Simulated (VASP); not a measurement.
Here is a VASP 6.6.1 calculation.

INCAR

```
ALGO     = Normal         # electronic algorithm
EDIFF    = 1E-6           # SCF threshold, eV
ENCUT    = 600            # plane-wave cutoff, eV
GGA_COMPAT= False        
ISIF     = 2              # what is computed and relaxed
ISMEAR   = 0              # smearing method
LASPH    = True           # aspherical terms in the spheres
LCHARG   = False          # write CHGCAR
LREAL    = False          # projectors in reciprocal space
LWAVE    = False          # write WAVECAR
NBANDS   = 15             # bands
NELM     = 120            # most SCF steps
PREC     = Accurate       # precision mode
SIGMA    = 0.02           # smearing width, eV
```

KPOINTS

```
k-points
0
Gamma
  8 8 8
```

File POSCAR:

```
SrO
1.0
    0.0000000000      2.5323343991      2.5323343991
    2.5323343991      0.0000000000      2.5323343991
    2.5323343991      2.5323343991      0.0000000000
Sr O
1 1
Direct
    0.0000000000      0.0000000000      0.0000000000
    0.5000000000      0.5000000000      0.5000000000
```

Potentials or basis: VASP PAW LDA potentials, release 64 (Sr_sv, O).

Run with:

```bash
$ cat potpaw_LDA.64/Sr_sv/POTCAR potpaw_LDA.64/O/POTCAR > POTCAR
$ mpirun -np 1 vasp_std > vasp.out
```

(1) Estimate the band gap on the k mesh.

(2) What does it give for the pressure?

Answers

(1) 3.06 eV (least direct gap 3.11 eV).

(2) 0.7 GPa.

Cost: the LDA single point behind this (2 atoms in its input) took 16 s of wall time on one MPI rank of Intel Xeon (Emerald Rapids). The host was shared with other jobs, which can slow a run.
